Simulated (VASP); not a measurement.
# BeZn3Te (P-6m2) in VASP: single point with PBE

Aim: the single point of BeZn3Te with PBE.

All numbers are computed with VASP 6.6.1; they aren't measurements. Logs are shortened: lines on timing, memory, paths and dates and some standing lists are left out, and cuts for length are marked.

## Step 1: The cell of the first run

Symmetry: P-6m2, No. 187, hexagonal system. The conventional cell has a = 6.895 Å, b = 6.895 Å, c = 3.043 Å, α = 90.00°, β = 90.00°, γ = 120.00°. Be (site symmetry -6m2) has 2 Be at 3.04 Å and 6 Zn at 3.50 Å and 3 Te at 3.98 Å within 4.0 Å. Zn (site symmetry mm2) has 4 Zn at 2.44 to 3.04 Å and 1 Te at 2.57 Å within 3.2 Å. Within 3.4 Å of Te (site symmetry -6m2) lie 3 Zn at 2.57 Å and 2 Te at 3.04 Å.

The cell was generated, and may not be a known phase.

## Step 2: Single point, PBE

INCAR reads:

```
PREC = Accurate
ENCUT = 600
EDIFF = 1E-6
ISMEAR = 0
SIGMA = 0.2
LREAL = False
LASPH = True
NELM = 120
ALGO = Normal
ISIF = 2
LWAVE = False
LCHARG = False
GGA = PE
NBANDS = 30
GGA_COMPAT = False
```

KPOINTS reads:

```
Automatic mesh
0
Gamma
  4 4 4
```

POSCAR reads:

```
BeZn3Te
1.0
    6.8952494193      0.0000000000      0.0000000000
   -3.4476247097      5.9714611626      0.0000000000
    0.0000000000      0.0000000000      3.0426550969
Be Zn Te
1 3 1
Direct
    0.3333333333      0.6666666667      0.0000000000
    0.7846117027      0.2153882973      0.0000000000
    0.7846117027      0.5692234054      0.0000000000
    0.4307765946      0.2153882973      0.0000000000
    0.0000000000      0.0000000000      0.0000000000
```

Potentials or basis: VASP PAW PBE potentials, release 64 (Be, Zn, Te).

The run is started by

```console
cat potpaw_PBE.64/Be/POTCAR potpaw_PBE.64/Zn/POTCAR potpaw_PBE.64/Te/POTCAR > POTCAR
mpirun -np 1 vasp_std > vasp.out
```

OUTCAR:

```text
PREC = Accurate
   ENCUT = 600
   EDIFF = 1E-6
   ISMEAR = 0
   LREAL = False
   LASPH = True
   NELM = 120
   ISIF = 2
   GGA = PE

 ion  position               nearest neighbor table
   1  0.333  0.667  0.000-
   2  0.785  0.215  0.000-   4 2.44   3 2.44   5 2.57
   3  0.785  0.569  0.000-   4 2.44   2 2.44   5 2.57
   4  0.431  0.215  0.000-   2 2.44   3 2.44   5 2.57
   5  0.000  0.000  0.000-   4 2.57   2 2.57   3 2.57

  LATTYP: Found a hexagonal cell.
 ALAT       =     6.8952494193
 C/A-ratio  =     0.4412683156

  Lattice vectors:

 A1 = (   6.8952494193,   0.0000000000,   0.0000000000)
 A2 = (  -3.4476247097,   5.9714611626,   0.0000000000)
 A3 = (   0.0000000000,   0.0000000000,   3.0426550969)

Analysis of symmetry for initial positions (statically):
=====================================================================
 Subroutine PRICEL returns:
 Original cell was already a primitive cell.

 Routine SETGRP: Setting up the symmetry group for a
 hexagonal supercell.

 Subroutine GETGRP returns: Found 12 space group operations
 (whereof 12 operations were pure point group operations)
 out of a pool of 24 trial point group operations.

The static configuration has the point symmetry D_3h.

Analysis of symmetry for dynamics (positions and initial velocities):
=====================================================================
 Subroutine PRICEL returns:
 Original cell was already a primitive cell.

 Routine SETGRP: Setting up the symmetry group for a
 hexagonal supercell.

 Subroutine GETGRP returns: Found 12 space group operations
 (whereof 12 operations were pure point group operations)
 out of a pool of 24 trial point group operations.

The dynamic configuration has the point symmetry D_3h.

 Subroutine INISYM returns: Found 12 space group operations
 (whereof 12 operations are pure point group operations),
 and found     1 'primitive' translations

----------------------------------------------------------------------------------------

                                     Primitive cell

  volume of cell :     125.2805

  direct lattice vectors                    reciprocal lattice vectors
     6.895249419  0.000000000  0.000000000     0.145027386  0.083731600  0.000000000
    -3.447624710  5.971461163  0.000000000     0.000000000  0.167463201  0.000000000
[... 78 lines left out ...]
   EDIFF  = 0.1E-05   stopping-criterion for ELM
   LREAL  =      F    real-space projection
   EDIFFG = 0.1E-04   stopping-criterion for IOM
   NSW    =      0    number of steps for IOM
   IBRION =     -1    ionic relax: 0-MD 1-quasi-New 2-CG
   NFREE  =      0    steps in history (QN), initial steepest desc. (CG)
   ISIF   =      2    stress and relaxation
   ISYM   =      2    0-nonsym 1-usesym 2-fastsym
   POTIM  = 0.5000    time-step for ionic-motion
   TEBEG  =    0.0;   TEEND  =   0.0 temperature during run
   PSTRESS=    0.0 pullay stress
   NELECT =      44.0000    total number of electrons
   NUPDOWN=      -1.0000    fix difference up-down
   EMIN   =  10.00;   EMAX   =-10.00  energy-range for DOS
   EFERMI =   0.00;   METHOD = LEGACY
   ISMEAR =     0;   SIGMA  =   0.20  broadening in eV -4-tet -1-fermi 0-gaus
   EFERMI_NEDOS =   21; number of points for ismear=-14 and -15
   IALGO  =     38    algorithm
   IMIX   =      4    mixing-type and parameters
     AMIX     =   0.40;   BMIX     =  1.00
     AMIX_MAG =   1.60;   BMIX_MAG =  1.00
  volume/ion in A,a.u.               =      25.06       169.09
  Fermi-wavevector in a.u.,A,eV,Ry     =   1.155042  2.182714 18.151847  1.334123
  Thomas-Fermi vector in A             =   2.291674
   LORBIT       =      0    0 simple, 1 ext, 2 COOP (PROOUT), +10 PAW based schemes
   GGA     = PE    functional components
   LHFCALC =     F    Hartree Fock is set to
   AEXX    =    0.0000 exact exchange contribution
   IVDW    =     0    specifies the selected vdW correction
   LEPSILON=     F    determine dielectric tensor
   LRPA    =     F    only Hartree local field effects (RPA)
 non-spin polarized calculation
 Gauss-broadening in eV      SIGMA  =   0.20
  energy-cutoff  :      600.00
  volume of cell :      125.28
 maximum number of plane-waves:      4248
 NGX is ok and might be reduce to    56

 number of electron      44.0000000 magnetization

 Free energy of the ion-electron system (eV)
  ---------------------------------------------------
  ext. energy  EPLUGINS =         0.00000000
  ---------------------------------------------------
  free energy    TOTEN  =        -6.65926286 eV

  energy without entropy =       -6.59441784  energy(sigma->0) =       -6.62684035

 E-fermi :   2.1500     XC(G=0):  -8.9020

 val. band max:        2.1109583027   @ k =   0.2500   0.2500   0.5000
 cond. band min:       2.2137305572   @ k =   0.2500   0.0000   0.2500
 fundamental gap:      0.1027722545
 Fermi energy:         2.1499986613

 k-point     1 :       0.0000    0.0000    0.0000
  band No.  band energies     occupation
      1     -10.7989      2.00000
      2      -5.7845      2.00000
      3      -5.6723      2.00000
      4      -5.6723      2.00000
      5      -5.4362      2.00000
      6      -5.3320      2.00000
[... 385 lines left out ...]
     29       6.5814      0.00000
     30       7.3349      0.00000

------------------------ aborting loop because EDIFF is reached ----------------------------------------

  FORCE on cell =-STRESS in cart. coord.  units (eV):
  Direction    XX          YY          ZZ          XY          YZ          ZX
  --------------------------------------------------------------------------------------
  -------------------------------------------------------------------------------------
  Total        0.2494540      0.2494540     -0.0448764     -0.0000000      0.0000000     -0.0000000
  in kB        3.1901987      3.1901987     -0.5739115     -0.0000000      0.0000000     -0.0000000
  external PRESSURE =       1.9354953 kB  Pullay stress =       0.0000000 kB

 VOLUME and BASIS-vectors are now :
 -----------------------------------------------------------------------------
  energy-cutoff  :      600.00
  volume of cell :      125.28
      direct lattice vectors                 reciprocal lattice vectors
     6.895249419  0.000000000  0.000000000     0.145027386  0.083731600  0.000000000
    -3.447624710  5.971461163  0.000000000     0.000000000  0.167463201  0.000000000
     0.000000000  0.000000000  3.042655097     0.000000000  0.000000000  0.328660321

 POSITION                                       TOTAL-FORCE (eV/Angst)
 -----------------------------------------------------------------------------------
     -0.00000      3.98097      0.00000         0.000000     -0.000000      0.000000
      4.66752      1.28618      0.00000         0.014017     -0.008092     -0.000000
      3.44762      3.39910      0.00000        -0.000000      0.016185      0.000000
      2.22773      1.28618      0.00000        -0.014017     -0.008092     -0.000000
      0.00000      0.00000      0.00000         0.000000     -0.000000      0.000000
 -----------------------------------------------------------------------------------
    total drift:                                0.000001     -0.000000      0.000000

  FREE ENERGIE OF THE ION-ELECTRON SYSTEM (eV)
  ---------------------------------------------------
  free  energy   TOTEN  =        -6.6592628583 eV

  energy  without entropy=       -6.5944178434  energy(sigma->0) =       -6.62684035
```

OSZICAR:

```text
N       E                     dE             d eps       ncg     rms          rms(c)
DAV:   1     0.263260942653E+03    0.26326E+03   -0.21744E+04   720   0.182E+03
DAV:   2     0.123682919420E+02   -0.25089E+03   -0.24326E+03   720   0.375E+02
DAV:   3    -0.655807693375E+01   -0.18926E+02   -0.18676E+02   836   0.106E+02
DAV:   4    -0.697653797381E+01   -0.41846E+00   -0.41769E+00   828   0.147E+01
DAV:   5    -0.698250328464E+01   -0.59653E-02   -0.59646E-02   818   0.161E+00    0.956E+00
DAV:   6    -0.667968186242E+01    0.30282E+00   -0.15513E+00   924   0.200E+01    0.640E+00
DAV:   7    -0.666266314327E+01    0.17019E-01   -0.27370E-01   820   0.485E+00    0.226E+00
DAV:   8    -0.665960077689E+01    0.30624E-02   -0.25180E-02   830   0.146E+00    0.279E-01
DAV:   9    -0.665918555936E+01    0.41522E-03   -0.34618E-03   810   0.393E-01    0.153E-01
DAV:  10    -0.665929450127E+01   -0.10894E-03   -0.12674E-03   792   0.171E-01    0.674E-02
DAV:  11    -0.665925639580E+01    0.38105E-04   -0.15119E-04   842   0.827E-02    0.528E-02
DAV:  12    -0.665926102242E+01   -0.46266E-05   -0.15416E-05   822   0.201E-02    0.254E-02
DAV:  13    -0.665926284834E+01   -0.18259E-05   -0.74257E-06   780   0.202E-02    0.120E-02
DAV:  14    -0.665926285831E+01   -0.99708E-08   -0.10986E-06   490   0.920E-03
   1 F= -.66592629E+01 E0= -.66268404E+01  d E =-.648450E-01
```

Run time: 1.8 min. Hardware: 1 thread of Intel Xeon 8481C, shared host; peak memory 0.28 GiB.

What came out:

```
Free energy            : -6.6593 eV
Pressure               : 0.2 GPa
Largest force          : 0.016 eV/Å
Band gap on the k mesh : zero (bands 22 and 23 overlap by 1.76 eV)
```

Forces in eV/Å, atoms in the order of the input:
```
Be   0.000  0.000  0.000
Zn   0.014 -0.008  0.000
Zn   0.000  0.016  0.000
Zn  -0.014 -0.008  0.000
Te   0.000  0.000  0.000
```

Caveat: the k points lie up to 0.52 Å⁻¹ apart, too coarse for converged energies and pressures of a metal; spin-orbit coupling is left out, which moves the levels of the heavy elements.

The gap in the log of VASP goes by the Fermi energy; the results here count the filled bands.